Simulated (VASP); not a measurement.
# Fe (P6_3/mmc) in VASP: notebook, part 2 of 2

VASP 6.6.1. Earlier steps stand in the parts before.

## 4. Relaxation of cell and atoms, r2SCAN

This run uses another cell than the first one, of 11.94 Å³/atom, 0.885 times its volume.

POSCAR reads:

```
Fe
1.0
    3.2209691390      0.0000000000      0.0000000000
   -1.6104845695      2.7894410992      0.0000000000
    0.0000000000      0.0000000000      5.3145990793
Fe
4
Direct
    0.3333333333      0.6666666667      0.4375000000
    0.6666666667      0.3333333333      0.9375000000
    0.6666666667      0.3333333333      0.5625000000
    0.3333333333      0.6666666667      0.0625000000
```

INCAR.step1 reads:

```
SYSTEM = Fe
PREC     = Accurate       ! precision mode
ENCUT    = 600            ! plane-wave cutoff, eV
ISMEAR   = 0              ! smearing method
SIGMA    = 0.1            ! smearing width, eV
LREAL    = .FALSE.        ! projectors in reciprocal space
LASPH    = .TRUE.         ! aspherical terms in the spheres
NELM     = 100            ! most SCF steps
GGA      = PE             ! functional
ALGO     = Normal         ! electronic algorithm
EDIFF    = 1E-4           ! SCF threshold, eV
LWAVE    = .TRUE.         ! write WAVECAR
LCHARG   = .FALSE.        ! write CHGCAR
```

INCAR.step2 reads:

```
SYSTEM = Fe
PREC     = Accurate       ! precision mode
ENCUT    = 600            ! plane-wave cutoff, eV
EDIFF    = 1E-6           ! SCF threshold, eV
ISMEAR   = 0              ! smearing method
SIGMA    = 0.1            ! smearing width, eV
LREAL    = .FALSE.        ! projectors in reciprocal space
LASPH    = .TRUE.         ! aspherical terms in the spheres
NELM     = 100            ! most SCF steps
ALGO     = Normal         ! electronic algorithm
ISIF     = 3              ! what is computed and relaxed
LWAVE    = .FALSE.        ! write WAVECAR
LCHARG   = .FALSE.        ! write CHGCAR
METAGGA  = R2SCAN         ! meta-GGA
LMIXTAU  = .TRUE.       
IBRION   = 2              ! ionic algorithm
NSW      = 90             ! ionic steps
EDIFFG   = -0.04          ! ionic threshold
ISTART   = 1
```

KPOINTS reads:

```
regular mesh
0
G
  6 6 4
  0 0 0
```

Potentials or basis: VASP PAW PBE potentials, release 64 (Fe).

Command:

```bash
$ cat potpaw_PBE.64/Fe/POTCAR > POTCAR
$ cp INCAR.step1 INCAR
$ mpirun -np 1 vasp_std > vasp.out
$ cp INCAR.step2 INCAR
$ mpirun -np 1 vasp_std > vasp.out
```

OUTCAR:

```text
SYSTEM = Fe
   PREC = Accurate
   ENCUT = 600
   EDIFF = 1E-6
   ISMEAR = 0
   LREAL = .FALSE.
   LASPH = .TRUE.
   NELM = 100
   ISIF = 3
   METAGGA = R2SCAN
   IBRION = 2
   NSW = 90
   EDIFFG = -0.04
   ISTART = 1

 ion  position               nearest neighbor table
   1  0.333  0.667  0.438-   3 1.97   3 1.97   3 1.97   4 1.99
   2  0.667  0.333  0.938-   4 1.97   4 1.97   4 1.97   3 1.99
   3  0.667  0.333  0.562-   1 1.97   1 1.97   1 1.97   2 1.99
   4  0.333  0.667  0.062-   2 1.97   2 1.97   2 1.97   1 1.99

  LATTYP: Found a hexagonal cell.
 ALAT       =     3.2209691390
 C/A-ratio  =     1.6500000000

  Lattice vectors:

 A1 = (   3.2209691390,   0.0000000000,   0.0000000000)
 A2 = (  -1.6104845695,   2.7894410992,   0.0000000000)
 A3 = (   0.0000000000,   0.0000000000,   5.3145990793)

Analysis of symmetry for initial positions (statically):
=====================================================================
 Subroutine PRICEL returns:
 Original cell was already a primitive cell.

 Routine SETGRP: Setting up the symmetry group for a
 hexagonal supercell.

 Subroutine GETGRP returns: Found 24 space group operations
 (whereof 12 operations were pure point group operations)
[... 171 lines left out ...]

  FORCE on cell =-STRESS in cart. coord.  units (eV):
  Direction    XX          YY          ZZ          XY          YZ          ZX
  --------------------------------------------------------------------------------------
  -------------------------------------------------------------------------------------
  Total       10.0520002     10.0520002     10.1388357      0.0000000      0.0000000      0.0000000
  in kB      337.2786142    337.2786142    340.1922378      0.0000000      0.0000000      0.0000000
  external PRESSURE =     338.2498221 kB  Pullay stress =       0.0000000 kB
[... 25 lines left out ...]
--------------------------------------- Ionic step        2  -------------------------------------------

 number of electron      32.0000009 magnetization

 E-fermi :   2.2962     XC(G=0): -11.4421

 val. band max:        2.2904498648   @ k =   0.3333   0.1667   0.0000
 cond. band min:       2.3029443591   @ k =   0.5000  -0.0000   0.0000
 fundamental gap:      0.0124944943
 Fermi energy:         2.2962372610

 k-point     1 :       0.0000    0.0000    0.0000
  band No.  band energies     occupation
      1      -3.9135      2.00000
      2      -0.8724      2.00000
      3      -0.3085      2.00000
      4      -0.3085      2.00000
      5      -0.1206      2.00000
      6      -0.1206      2.00000
[... 661 lines left out ...]
--------------------------------------- Ionic step        7  -------------------------------------------

 number of electron      32.0000004 magnetization

 Free energy of the ion-electron system (eV)
  ---------------------------------------------------
  ext. energy  EPLUGINS =         0.00000000
  ---------------------------------------------------
  free energy    TOTEN  =       -50.08723948 eV

  energy without entropy =      -50.06673498  energy(sigma->0) =      -50.07698723

 E-fermi :   3.9252     XC(G=0): -12.5869

 val. band max:        3.8980721880   @ k =   0.1667   0.1667   0.0000
 cond. band min:       3.9521437951   @ k =   0.3333   0.1667   0.0000
 fundamental gap:      0.0540716072
 Fermi energy:         3.9251688266

 k-point     1 :       0.0000    0.0000    0.0000
  band No.  band energies     occupation
      1      -3.2609      2.00000
      2       0.3706      2.00000
      3       0.4588      2.00000
      4       0.4589      2.00000
      5       0.8202      2.00000
      6       0.8202      2.00000
[... 503 lines left out ...]
  FREE ENERGIE OF THE ION-ELECTRON SYSTEM (eV)
  ---------------------------------------------------
  free  energy   TOTEN  =       -50.0872394825 eV

  energy  without entropy=      -50.0667349801  energy(sigma->0) =      -50.07698723

 reached required accuracy - stopping structural energy minimisation
```

OUTCAR.step1:

```text
SYSTEM = Fe
   PREC = Accurate
   ENCUT = 600
   ISMEAR = 0
   LREAL = .FALSE.
   LASPH = .TRUE.
   NELM = 100
[... 708 lines left out ...]
      1.61048      0.92981      4.98244        -0.000000      0.000000      0.102209
      1.61048      0.92981      2.98946        -0.000000      0.000000     -0.102209
     -0.00000      1.85963      0.33216         0.000000      0.000000     -0.102209
 -----------------------------------------------------------------------------------
    total drift:                                0.000000     -0.000000     -0.000000

  FREE ENERGIE OF THE ION-ELECTRON SYSTEM (eV)
  ---------------------------------------------------
  free  energy   TOTEN  =       -26.9519317886 eV

  energy  without entropy=      -26.9359933718  energy(sigma->0) =      -26.94396258
```

OSZICAR.step1:

```text
N       E                     dE             d eps       ncg     rms          rms(c)
DAV:   1     0.255202613058E+03    0.25520E+03   -0.15716E+04   840   0.231E+03
DAV:   2    -0.318720458036E+01   -0.25839E+03   -0.24680E+03   840   0.413E+02
DAV:   3    -0.282494324419E+02   -0.25062E+02   -0.22818E+02  1308   0.146E+02
DAV:   4    -0.293594689622E+02   -0.11100E+01   -0.10173E+01  1164   0.358E+01
DAV:   5    -0.293844435565E+02   -0.24975E-01   -0.24764E-01  1084   0.475E+00    0.184E+01
DAV:   6    -0.271928410900E+02    0.21916E+01   -0.20705E+01  1132   0.693E+01    0.259E+00
DAV:   7    -0.269937526320E+02    0.19909E+00   -0.14260E+00  1012   0.188E+01    0.255E+00
DAV:   8    -0.269552413047E+02    0.38511E-01   -0.49812E-02  1160   0.248E+00    0.674E-01
DAV:   9    -0.269520265751E+02    0.32147E-02   -0.31305E-02  1188   0.252E+00    0.107E-01
DAV:  10    -0.269519664516E+02    0.60123E-04   -0.16703E-03  1124   0.608E-01    0.200E-02
DAV:  11    -0.269519317886E+02    0.34663E-04   -0.30623E-05   568   0.847E-02
   1 F= -.26951932E+02 E0= -.26943963E+02  d E =-.159384E-01
```

Run time: 12 min. Hardware: 1 thread of AMD EPYC 7R43 (Zen 3), shared host; peak memory 0.16 GiB.

What came out:

| Quantity | Value |
| --- | --- |
| Free energy | -50.0872 eV |
| Relaxed volume | 13.79 Å³/atom |
| Relaxed cell | a = 3.378 Å, b = 3.378 Å, c = 5.581 Å, α = 90.00°, β = 90.00°, γ = 120.00° |
| Space group after relaxing (to 0.05 Å) | P6_3/mmc (No. 194) |
| Energy gained by relaxing | 174.2 meV/atom |
| Ionic steps | 7 |
| Pressure after relaxing | 0.3 GPa |
| Largest force after relaxing | 0.006 eV/Å |
| Band gap on the k mesh | zero (band 16 reaches 4.03 eV, above the bottom of band 17 at 3.77 eV) |

Forces on the atoms (eV/Å):
```
Fe   0.000  0.000  0.006
Fe   0.000  0.000  0.006
Fe   0.000  0.000 -0.006
Fe   0.000  0.000 -0.006
```

Stress tensor (GPa, compression positive):
```
0.41 0.00 0.00
0.00 0.41 0.00
0.00 0.00 0.12
```

The path:
| step | energy change (eV) | largest force (eV/Å) | pressure (GPa) | volume (Å³) |
| --- | --- | --- | --- | --- |
| 1 | 0.0000 | 0.1342 | 33.82 | 47.75 |
| 2 | 0.2937 | 0.0890 | -21.90 | 67.37 |
| 3 | -0.6953 | 0.0922 | -1.09 | 55.60 |
| 4 | -0.6964 | 0.0926 | -0.22 | 55.31 |
| 5 | -0.6963 | 0.0928 | 0.35 | 55.15 |
| 6 | -0.6968 | 0.0330 | 0.33 | 55.15 |
| 7 | -0.6969 | 0.0061 | 0.31 | 55.15 |

Final structure:
```cif
data_structure
_symmetry_space_group_name_H-M 'P 1'
_symmetry_Int_Tables_number 1
_cell_length_a 3.3777
_cell_length_b 3.3777
_cell_length_c 5.5813
_cell_angle_alpha 90.000
_cell_angle_beta 90.000
_cell_angle_gamma 120.000
_cell_volume 55.15
loop_
_atom_site_label
_atom_site_type_symbol
_atom_site_fract_x
_atom_site_fract_y
_atom_site_fract_z
_atom_site_occupancy
Fe1 Fe 0.33333 0.66667 0.43855 1
Fe2 Fe 0.66667 0.33333 0.93855 1
Fe3 Fe 0.66667 0.33333 0.56145 1
Fe4 Fe 0.33333 0.66667 0.06145 1
```

Caveat: the k points lie up to 0.36 Å⁻¹ apart in the final cell; the volume moved by over 15 % at a fixed basis, so the end points are rough; the PAW data sets were made with another functional, which shifts forces and pressure a little; the run has no spin polarisation. Spin polarisation is off, so any magnetic state and its effect on volume and gap are missing.

## 5. Single point, r2SCAN, collinear spin, ferromagnetic start

This run uses another cell than the first one, of 11.94 Å³/atom, 0.885 times its volume.

POSCAR is that of step 4.

INCAR.step1 reads:

```
SYSTEM = Fe
ALGO = Normal ; EDIFF = 1E-4
ENCUT = 520 ; GGA = PE
ISMEAR = 0 ; ISPIN = 2
LASPH = .TRUE. ; LCHARG = .FALSE.
LMAXMIX = 4 ; LREAL = .FALSE.
LWAVE = .TRUE. ; MAGMOM = 4 4 4 4
NBANDS = 28 ; NELM = 150
PREC = Accurate ; SIGMA = 0.1
```

INCAR.step2 reads:

```
SYSTEM = Fe
ALGO = Normal ; EDIFF = 1E-6
ENCUT = 520 ; ISIF = 2
ISMEAR = 0 ; ISPIN = 2
ISTART = 1 ; LASPH = .TRUE.
LCHARG = .FALSE. ; LMAXMIX = 4
LMIXTAU = .TRUE. ; LORBIT = 11
LREAL = .FALSE. ; LWAVE = .FALSE.
MAGMOM = 4 4 4 4 ; METAGGA = R2SCAN
NBANDS = 28 ; NELM = 150
PREC = Accurate ; SIGMA = 0.1
```

KPOINTS reads:

```
k-points
0
G
  6 6 4
  0 0 0
```

Potentials or basis: VASP PAW PBE potentials, release 64 (Fe).

Command:

```bash
$ cat potpaw_PBE.64/Fe/POTCAR > POTCAR
$ cp INCAR.step1 INCAR
$ mpirun -np 1 vasp_std > vasp.out
$ cp INCAR.step2 INCAR
$ mpirun -np 1 vasp_std > vasp.out
```

OUTCAR:

```text
SYSTEM = Fe
   EDIFF = 1E-6
   ENCUT = 520
   ISIF = 2
   ISMEAR = 0
   ISPIN = 2
   ISTART = 1
   LASPH = .TRUE.
   LORBIT = 11
   LREAL = .FALSE.
   METAGGA = R2SCAN
   NELM = 150
   PREC = Accurate

 ion  position               nearest neighbor table
   1  0.333  0.667  0.438-   3 1.97   3 1.97   3 1.97   4 1.99
   2  0.667  0.333  0.938-   4 1.97   4 1.97   4 1.97   3 1.99
   3  0.667  0.333  0.562-   1 1.97   1 1.97   1 1.97   2 1.99
   4  0.333  0.667  0.062-   2 1.97   2 1.97   2 1.97   1 1.99

  LATTYP: Found a hexagonal cell.
 ALAT       =     3.2209691390
[... 1527 lines left out ...]
  volume of cell :       47.75
      direct lattice vectors                 reciprocal lattice vectors
     3.220969139  0.000000000  0.000000000     0.310465564  0.179247377  0.000000000
    -1.610484570  2.789441099  0.000000000     0.000000000  0.358494754  0.000000000
     0.000000000  0.000000000  5.314599079     0.000000000  0.000000000  0.188160948

 POSITION                                       TOTAL-FORCE (eV/Angst)
 -----------------------------------------------------------------------------------
     -0.00000      1.85963      2.32514        -0.000000      0.000000      0.134010
      1.61048      0.92981      4.98244         0.000000     -0.000000      0.134010
      1.61048      0.92981      2.98946         0.000000     -0.000000     -0.134010
     -0.00000      1.85963      0.33216        -0.000000      0.000000     -0.134010
 -----------------------------------------------------------------------------------
    total drift:                                0.000000     -0.000000     -0.000000

  FREE ENERGIE OF THE ION-ELECTRON SYSTEM (eV)
  ---------------------------------------------------
  free  energy   TOTEN  =       -49.3898151437 eV

  energy  without entropy=      -49.3738885321  energy(sigma->0) =      -49.38185184

 total charge

# of ion       s       p       d       tot
------------------------------------------
    1        0.663   0.578   6.686   7.927
    2        0.663   0.578   6.686   7.927
    3        0.663   0.578   6.686   7.927
    4        0.663   0.578   6.686   7.927
--------------------------------------------------
tot          2.654   2.311  26.742  31.707

 magnetization (x)

# of ion       s       p       d       tot
------------------------------------------
    1       -0.000   0.000  -0.000  -0.000
    2       -0.000   0.000  -0.000  -0.000
    3       -0.000   0.000  -0.000  -0.000
    4       -0.000   0.000  -0.000  -0.000
--------------------------------------------------
tot         -0.000   0.000  -0.000  -0.000
```

OUTCAR.step1:

```text
SYSTEM = Fe
   EDIFF = 1E-4
   ENCUT = 520
   GGA = PE
   ISMEAR = 0
   ISPIN = 2
[... 1550 lines left out ...]
     -0.00000      1.85963      2.32514         0.000000      0.000000      0.103155
      1.61048      0.92981      4.98244        -0.000000     -0.000000      0.103155
      1.61048      0.92981      2.98946         0.000000      0.000000     -0.103155
     -0.00000      1.85963      0.33216        -0.000000      0.000000     -0.103155
 -----------------------------------------------------------------------------------
    total drift:                                0.000000     -0.000000     -0.000000

  FREE ENERGIE OF THE ION-ELECTRON SYSTEM (eV)
  ---------------------------------------------------
  free  energy   TOTEN  =       -26.9527338160 eV

  energy  without entropy=      -26.9367943938  energy(sigma->0) =      -26.94476410
```

It took 4.1 min on 1 thread of AMD EPYC 7R43 (Zen 3), shared host; peak memory 0.17 GiB.

Results:

| Property | Result |
| --- | --- |
| Free energy | -49.3898 eV |
| Pressure | 33.9 GPa |
| Largest force | 0.134 eV/Å |
| Band gap on the k mesh | zero (filled and empty bands overlap) |
| Net moment | 0.00 μB per cell |
| Valence electrons inside the program's atomic spheres | Fe 7.93 |

Forces on the atoms (eV/Å):
```
Fe   0.000  0.000  0.134
Fe   0.000  0.000  0.134
Fe   0.000  0.000 -0.134
Fe   0.000  0.000 -0.134
```

Stress tensor (GPa, compression positive):
```
33.80  0.00  0.00
 0.00 33.80  0.00
 0.00  0.00 34.09
```

Levels at points of the mesh, in eV from the Fermi level:
Spin up:
| k point | band 14 | band 15 | band 16 | band 17 | band 18 | band 19 |
| --- | --- | --- | --- | --- | --- | --- |
| (0.00, 0.00, 0.00) | -0.76 | -0.76 | -0.45 | 0.10 | 0.10 | 1.39 |
| (0.50, 0.00, 0.00) | -1.11 | -0.88 | 0.19 | 0.24 | 0.97 | 1.70 |
| (0.00, 0.00, 0.50) | -1.59 | -0.18 | -0.18 | -0.18 | -0.18 | 1.54 |
| (0.50, 0.00, 0.50) | -1.48 | -0.13 | -0.13 | 1.09 | 1.09 | 1.35 |
Spin down:
```tsv
k point	band 12	band 13	band 14	band 15	band 16	band 17	band 18	band 19	band 20	band 21
(0.00, 0.00, 0.00)	-2.76	-1.40	-0.76	-0.76	-0.45	0.10	0.10	1.39	1.39	1.75
(0.50, 0.00, 0.00)	-1.83	-1.13	-1.11	-0.88	0.19	0.24	0.97	1.70	1.82	2.02
(0.00, 0.00, 0.50)	-2.94	-1.59	-1.59	-0.18	-0.18	-0.18	-0.18	1.54	1.54	1.54
(0.50, 0.00, 0.50)	-2.52	-1.48	-1.48	-0.13	-0.13	1.09	1.09	1.35	1.35	1.63
```

Caveat: the k points lie up to 0.38 Å⁻¹ apart; the starting moments collapsed, and a magnetic state may lie lower; the PAW data sets were made with another functional, which shifts forces and pressure a little.

## 6. The runs side by side

```tsv
task	cell	k mesh	cutoff (eV)	gap on the mesh (eV)	pressure (GPa)	largest force (eV/Å)
single point	a = 3.595, b = 3.595, c = 4.818 Å, angles 90.0, 90.0, 120.0°, 4 atoms	15 × 15 × 10	520	none	-0.8	0.02
single point	a = 3.589, b = 3.589, c = 4.836 Å, angles 90.0, 90.0, 120.0°, 4 atoms	6 × 6 × 4	520	none	-0.7	0.04
relaxation of cell and atoms	relaxed from a = 3.221, b = 3.221, c = 5.315 Å, angles 90.0, 90.0, 120.0°, 4 atoms	6 × 6 × 4	600	none	0.3	0.01
```

Alike in all rows: level r2SCAN; potentials or basis VASP PAW PBE potentials, release 64 (Fe); no spin polarisation; smearing gaussian 0.1 eV.

Caveats: some runs use coarse meshes; the PAW data sets were made with another functional, which shifts forces and pressure a little; the run has no spin polarisation; the volume moved by over 15 % at a fixed basis, so the end points are rough (some runs).

Total energies depend on the potentials used, so only differences within one code and one set of settings carry meaning.
